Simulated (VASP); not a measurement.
# Ag (Im-3m) in VASP: notebook

Runs on Ag. Level: PBE. Tasks: relaxation of cell and atoms, single point.

Everything below comes from runs of VASP 6.6.1. Logs are shortened: lines on timing, memory, paths and dates and some standing lists are left out, and cuts for length are marked.

**1. The cell of the first run**

Symmetry: Im-3m, No. 229, cubic system. Conventional cell: a = 3.246 Å, b = 3.246 Å, c = 3.246 Å, α = 90.00°, β = 90.00°, γ = 90.00°. Within 3.7 Å of Ag (site symmetry m-3m) lie 14 Ag at 2.81 to 3.25 Å.

This isn't the form of Ag at room conditions, which is fcc.

**2. Relaxation of cell and atoms, PBE**

INCAR

```
SYSTEM = Ag
ALGO     = Normal         ! electronic algorithm
EDIFF    = 1E-7           ! SCF threshold, eV
EDIFFG   = -0.002         ! ionic threshold
ENCUT    = 500            ! plane-wave cutoff, eV
GGA      = PE             ! functional
GGA_COMPAT= .FALSE.      
IBRION   = 2              ! ionic algorithm
ISIF     = 3              ! what is computed and relaxed
ISMEAR   = 0              ! smearing method
LASPH    = .TRUE.         ! aspherical terms in the spheres
LCHARG   = .FALSE.        ! write CHGCAR
LREAL    = .FALSE.        ! projectors in reciprocal space
LWAVE    = .FALSE.        ! write WAVECAR
NELM     = 120            ! most SCF steps
NELMIN   = 4            
NSW      = 100            ! ionic steps
PREC     = Accurate       ! precision mode
SIGMA    = 0.1            ! smearing width, eV
```

KPOINTS

```
k-points
0
G
  18 18 18
  0 0 0
```

POSCAR

```
Ag
1.0
   -1.6229757833      1.6229757833      1.6229757833
    1.6229757833     -1.6229757833      1.6229757833
    1.6229757833      1.6229757833     -1.6229757833
Ag
1
Direct
    0.0000000000      0.0000000000      0.0000000000
```

Potentials or basis: VASP PAW PBE potentials, release 64 (Ag).

Launch:

```console
> cat potpaw_PBE.64/Ag/POTCAR > POTCAR
> mpirun -np 1 vasp_std > vasp.out
```

OUTCAR:

```text
SYSTEM = Ag
   EDIFF = 1E-7
   EDIFFG = -0.002
   ENCUT = 500
   GGA = PE
   IBRION = 2
   ISIF = 3
   ISMEAR = 0
   LASPH = .TRUE.
   LREAL = .FALSE.
   NELM = 120
   NELMIN = 4
   NSW = 100
   PREC = Accurate

 ion  position               nearest neighbor table
   1  0.000  0.000  0.000-

  LATTYP: Found a body centered cubic cell.
 ALAT       =     3.2459515666

  Lattice vectors:

 A1 = (  -1.6229757833,   1.6229757833,   1.6229757833)
 A2 = (   1.6229757833,  -1.6229757833,   1.6229757833)
 A3 = (   1.6229757833,   1.6229757833,  -1.6229757833)

Analysis of symmetry for initial positions (statically):
=====================================================================
 Subroutine PRICEL returns:
 Original cell was already a primitive cell.

 Routine SETGRP: Setting up the symmetry group for a
 body centered cubic supercell.

 Subroutine GETGRP returns: Found 48 space group operations
 (whereof 48 operations were pure point group operations)
 out of a pool of 48 trial point group operations.

The static configuration has the point symmetry O_h .

Analysis of symmetry for dynamics (positions and initial velocities):
=====================================================================
 Subroutine PRICEL returns:
 Original cell was already a primitive cell.

 Routine SETGRP: Setting up the symmetry group for a
 body centered cubic supercell.

 Subroutine GETGRP returns: Found 48 space group operations
 (whereof 48 operations were pure point group operations)
 out of a pool of 48 trial point group operations.

The dynamic configuration has the point symmetry O_h .

 Subroutine INISYM returns: Found 48 space group operations
 (whereof 48 operations are pure point group operations),
 and found     1 'primitive' translations

----------------------------------------------------------------------------------------

                                     Primitive cell

  volume of cell :      17.1000

  direct lattice vectors                    reciprocal lattice vectors
    -1.622975783  1.622975783  1.622975783     0.000000000  0.308076069  0.308076069
     1.622975783 -1.622975783  1.622975783     0.308076069  0.000000000  0.308076069
     1.622975783  1.622975783 -1.622975783     0.308076069  0.308076069  0.000000000

  length of vectors
     2.811076516  2.811076516  2.811076516     0.435685356  0.435685356  0.435685356

  position of ions in fractional coordinates (direct lattice)
     0.000000000  0.000000000  0.000000000

  ion indices of the primitive-cell ions
   primitive index   ion index
                 1           1

----------------------------------------------------------------------------------------

 KPOINTS: k-points

Automatic generation of k-mesh.
 Grid dimensions read from file:
 generate k-points for:   18   18   18

 Generating k-lattice:

  Cartesian coordinates                     Fractional coordinates (reciprocal lattice)
     0.000000000  0.017115337  0.017115337     0.055555556  0.000000000  0.000000000
     0.017115337  0.000000000  0.017115337     0.000000000  0.055555556  0.000000000
     0.017115337  0.017115337  0.000000000     0.000000000  0.000000000  0.055555556

  Length of vectors
     0.024204742  0.024204742  0.024204742

  Shift w.r.t. Gamma in fractional coordinates (k-lattice)
     0.000000000  0.000000000  0.000000000

 Subroutine IBZKPT returns following result:
 ===========================================

 Found    195 irreducible k-points:

 Following reciprocal coordinates:
            Coordinates               Weight
  0.000000  0.000000  0.000000      1.000000
  0.055556  0.000000  0.000000     12.000000
  0.111111  0.000000  0.000000     12.000000
  0.166667  0.000000  0.000000     12.000000
  0.222222  0.000000  0.000000     12.000000
  0.277778  0.000000  0.000000     12.000000
[... 16 lines left out ...]
  0.333333  0.111111  0.000000     48.000000
  0.388889  0.111111  0.000000     48.000000
 [... further k-points ...]
   k-points           NKPTS =    195   k-points in BZ     NKDIM =    195   number of bands    NBANDS=      9
   number of dos      NEDOS =    301   number of ions     NIONS =      1
   total plane-waves  NPLWV =  13824
   dimension x,y,z NGX =    24 NGY =   24 NGZ =   24
   dimension x,y,z NGXF=    48 NGYF=   48 NGZF=   48
   ions per type =               1
   NGX,Y,Z   is equivalent  to a cutoff of  14.19, 14.19, 14.19 a.u.
   NGXF,Y,Z  is equivalent  to a cutoff of  28.39, 28.39, 28.39 a.u.
 SYSTEM =  Ag
   PREC   = accura    normal or accurate (medium, high low for compatibility)
   ISTART =      0    job   : 0-new  1-cont  2-samecut
   ICHARG =      2    charge: 1-file 2-atom 10-const
   ISPIN  =      1    spin polarized calculation?
   LNONCOLLINEAR =      F non collinear calculations
   LSORBIT =      F    spin-orbit coupling
   LASPH  =      T    aspherical Exc in radial PAW
   ENCUT  =  500.0 eV  36.75 Ry    6.06 a.u.   5.13  5.13  5.13*2*pi/ulx,y,z
   NELM   =    120;   NELMIN=  4; NELMDL= -5     # of ELM steps
   EDIFF  = 0.1E-06   stopping-criterion for ELM
   LREAL  =      F    real-space projection
   EDIFFG = -.2E-02   stopping-criterion for IOM
   NSW    =    100    number of steps for IOM
   IBRION =      2    ionic relax: 0-MD 1-quasi-New 2-CG
   NFREE  =      1    steps in history (QN), initial steepest desc. (CG)
   ISIF   =      3    stress and relaxation
   ISYM   =      2    0-nonsym 1-usesym 2-fastsym
   POTIM  = 0.5000    time-step for ionic-motion
   TEBEG  =    0.0;   TEEND  =   0.0 temperature during run
   PSTRESS=    0.0 pullay stress
   NELECT =      11.0000    total number of electrons
   NUPDOWN=      -1.0000    fix difference up-down
   EMIN   =  10.00;   EMAX   =-10.00  energy-range for DOS
   EFERMI =   0.00;   METHOD = LEGACY
   ISMEAR =     0;   SIGMA  =   0.10  broadening in eV -4-tet -1-fermi 0-gaus
   EFERMI_NEDOS =   21; number of points for ismear=-14 and -15
   IALGO  =     38    algorithm
   IMIX   =      4    mixing-type and parameters
     AMIX     =   0.40;   BMIX     =  1.00
     AMIX_MAG =   1.60;   BMIX_MAG =  1.00
  volume/ion in A,a.u.               =      17.10       115.40
  Fermi-wavevector in a.u.,A,eV,Ry     =   1.413211  2.670582 27.173086  1.997165
  Thomas-Fermi vector in A             =   2.534880
   LORBIT       =      0    0 simple, 1 ext, 2 COOP (PROOUT), +10 PAW based schemes
   GGA     = PE    functional components
   LHFCALC =     F    Hartree Fock is set to
   AEXX    =    0.0000 exact exchange contribution
   IVDW    =     0    specifies the selected vdW correction
   LEPSILON=     F    determine dielectric tensor
   LRPA    =     F    only Hartree local field effects (RPA)
 conjugate gradient relaxation of ions
 non-spin polarized calculation
 Gauss-broadening in eV      SIGMA  =   0.10
  energy-cutoff  :      500.00
  volume of cell :       17.10
 maximum number of plane-waves:       466
 NGX is ok and might be reduce to    24

--------------------------------------- Ionic step        1  -------------------------------------------

 number of electron      11.0000000 magnetization

 Free energy of the ion-electron system (eV)
  ---------------------------------------------------
  ext. energy  EPLUGINS =         0.00000000
  ---------------------------------------------------
  free energy    TOTEN  =        -2.66841935 eV

  energy without entropy =       -2.66549955  energy(sigma->0) =       -2.66695945

------------------------ aborting loop because EDIFF is reached ----------------------------------------

  FORCE on cell =-STRESS in cart. coord.  units (eV):
  Direction    XX          YY          ZZ          XY          YZ          ZX
  --------------------------------------------------------------------------------------
  -------------------------------------------------------------------------------------
  Total        0.5480614      0.5480614      0.5480614      0.0000000      0.0000000     -0.0000000
  in kB       51.3503869     51.3503869     51.3503869      0.0000000      0.0000000     -0.0000000
  external PRESSURE =      51.3503869 kB  Pullay stress =       0.0000000 kB

 VOLUME and BASIS-vectors are now :
 -----------------------------------------------------------------------------
  energy-cutoff  :      500.00
  volume of cell :       17.10
      direct lattice vectors                 reciprocal lattice vectors
    -1.622975783  1.622975783  1.622975783     0.000000000  0.308076069  0.308076069
     1.622975783 -1.622975783  1.622975783     0.308076069  0.000000000  0.308076069
     1.622975783  1.622975783 -1.622975783     0.308076069  0.308076069  0.000000000
[... 36 lines left out ...]
 POSITION                                       TOTAL-FORCE (eV/Angst)
 -----------------------------------------------------------------------------------
      0.00000      0.00000      0.00000         0.000000      0.000000      0.000000
 -----------------------------------------------------------------------------------
    total drift:                                0.000000      0.000000     -0.000000

  FREE ENERGIE OF THE ION-ELECTRON SYSTEM (eV)
  ---------------------------------------------------
  free  energy   TOTEN  =        -2.6789999695 eV

  energy  without entropy=       -2.6770041328  energy(sigma->0) =       -2.67800205

--------------------------------------- Ionic step        3  -------------------------------------------

 number of electron      11.0000003 magnetization

 Free energy of the ion-electron system (eV)
  ---------------------------------------------------
  ext. energy  EPLUGINS =         0.00000000
  ---------------------------------------------------
  free energy    TOTEN  =        -2.68223824 eV

  energy without entropy =       -2.67990957  energy(sigma->0) =       -2.68107390

 E-fermi :   7.7224     XC(G=0): -11.8838

 val. band max:        7.7110126539   @ k =  -0.3889   0.4444   0.1111
 cond. band min:       7.7590940324   @ k =   0.5000   0.0000   0.0000
 fundamental gap:      0.0480813784
 Fermi energy:         7.7223603260

 k-point     1 :       0.0000    0.0000    0.0000
  band No.  band energies     occupation
      1       0.3262      2.00000
      2       2.9743      2.00000
      3       2.9743      2.00000
      4       2.9743      2.00000
      5       4.1926      2.00000
      6       4.1926      2.00000
      7      25.4753      0.00000
      8      25.4753      0.00000
      9      25.4753      0.00000

 k-point     2 :       0.0556    0.0000    0.0000
  band No.  band energies     occupation
      1       0.4242      2.00000
      2       2.9513      2.00000
      3       2.9782      2.00000
      4       3.0281      2.00000
      5       4.1674      2.00000
      6       4.1943      2.00000
      7      25.2002      0.00000
      8      25.4401      0.00000
      9      25.5338      0.00000
[... 253 lines left out ...]
 k-point    24 :       0.3889    0.1111    0.0000
  band No.  band energies     occupation
      1       1.8134      2.00000
      2       2.3450      2.00000
      3       4.0426      2.00000
      4       4.1380      2.00000
      5       4.7117      2.00000
      6       7.8575      0.05597
      7      12.4916      0.00000
      8      19.3981      0.00000
      9      21.4815      0.00000

 [... further k-points ...]
[... 5 lines left out ...]
  --------------------------------------------------------------------------------------
  -------------------------------------------------------------------------------------
  Total        0.0017376      0.0017376      0.0017376      0.0000000      0.0000000     -0.0000000
  in kB        0.1545643      0.1545643      0.1545643      0.0000000      0.0000000     -0.0000000
  external PRESSURE =       0.1545643 kB  Pullay stress =       0.0000000 kB

 VOLUME and BASIS-vectors are now :
 -----------------------------------------------------------------------------
  energy-cutoff  :      500.00
  volume of cell :       18.01
      direct lattice vectors                 reciprocal lattice vectors
    -1.651307986  1.651307986  1.651307986     0.000000000  0.302790275  0.302790275
     1.651307986 -1.651307986  1.651307986     0.302790275  0.000000000  0.302790275
     1.651307986  1.651307986 -1.651307986     0.302790275  0.302790275  0.000000000

 POSITION                                       TOTAL-FORCE (eV/Angst)
 -----------------------------------------------------------------------------------
      0.00000      0.00000      0.00000         0.000000     -0.000000      0.000000
 -----------------------------------------------------------------------------------
    total drift:                               -0.000000      0.000000     -0.000000

  FREE ENERGIE OF THE ION-ELECTRON SYSTEM (eV)
  ---------------------------------------------------
  free  energy   TOTEN  =        -2.6822382387 eV

  energy  without entropy=       -2.6799095680  energy(sigma->0) =       -2.68107390

 reached required accuracy - stopping structural energy minimisation
```

It took 81 s on 1 thread of Intel Xeon 8481C, shared host; peak memory 0.17 GiB.

What came out:

```yaml
Free_energy: -2.6822 eV
Relaxed_volume: 18.01 Å³/atom
Relaxed_cell: a = 2.860 Å, b = 2.860 Å, c = 2.860 Å, α = 109.47°, β = 109.47°, γ = 109.47°
Space_group_after_relaxing_to_0.1_Å: Im-3m (No. 229)
Energy_gained_by_relaxing: 13.8 meV/atom
Ionic_steps: 3
Pressure_after_relaxing: 0.0 GPa
Band_gap_on_the_k_mesh: zero (an odd number of electrons rules out a gap without spin polarisation)
```

Step by step:
| step | energy change (eV) | largest force (eV/Å) | pressure (GPa) | volume (Å³) |
| --- | --- | --- | --- | --- |
| 1 | 0.0000 | 0.0000 | 5.14 | 17.10 |
| 2 | -0.0106 | 0.0000 | -2.10 | 18.49 |
| 3 | -0.0138 | 0.0000 | 0.02 | 18.01 |

Final structure:
```xyz
1
Lattice="-1.6513 1.6513 1.6513 1.6513 -1.6513 1.6513 1.6513 1.6513 -1.6513" Properties=species:S:1:pos:R:3 pbc="T T T"
Ag    0.0000    0.0000    0.0000
```

**3. Single point, PBE**

INCAR

```
SYSTEM = Ag
ALGO = Normal ; EDIFF = 1E-6
ENCUT = 500 ; GGA = PE
GGA_COMPAT = .FALSE. ; ISIF = 2
ISMEAR = 0 ; LASPH = .TRUE.
LCHARG = .FALSE. ; LREAL = .FALSE.
LWAVE = .FALSE. ; NBANDS = 12
NELM = 120 ; PREC = Accurate
SIGMA = 0.1
```

KPOINTS

```
k-points
0
G
  8 8 8
  0 0 0
```

POSCAR is that of step 2.

Potentials or basis: VASP PAW PBE potentials, release 64 (Ag).

Launch:

```console
> cat potpaw_PBE.64/Ag/POTCAR > POTCAR
> mpirun -np 1 vasp_std > vasp.out
```

Run time: 5 s. Hardware: 1 thread of Intel Xeon 8481C, shared host; peak memory 0.14 GiB.

Results (log left out):

```yaml
Free_energy: -2.6265 eV
Pressure: 5.0 GPa
Band_gap_on_the_k_mesh: zero (an odd number of electrons rules out a gap without spin polarisation)
```

Levels at points of the mesh, in eV from the Fermi level:
```tsv
k point	band 2	band 3	band 4	band 5	band 6	band 7	band 8	band 9
(0.00, 0.00, 0.00)	-5.08	-5.08	-5.08	-3.75	-3.75	17.82	17.82	17.82
(0.50, 0.00, 0.00)	-5.86	-3.81	-3.63	-2.74	-0.22	3.99	13.19	14.33
(0.50, 0.50, 0.50)	-6.52	-2.99	-2.99	-2.99	6.75	6.75	6.75	12.66
```

Caveat: the cell stands under pressure.

The gap in the log of VASP goes by the Fermi energy; the results here count the filled bands.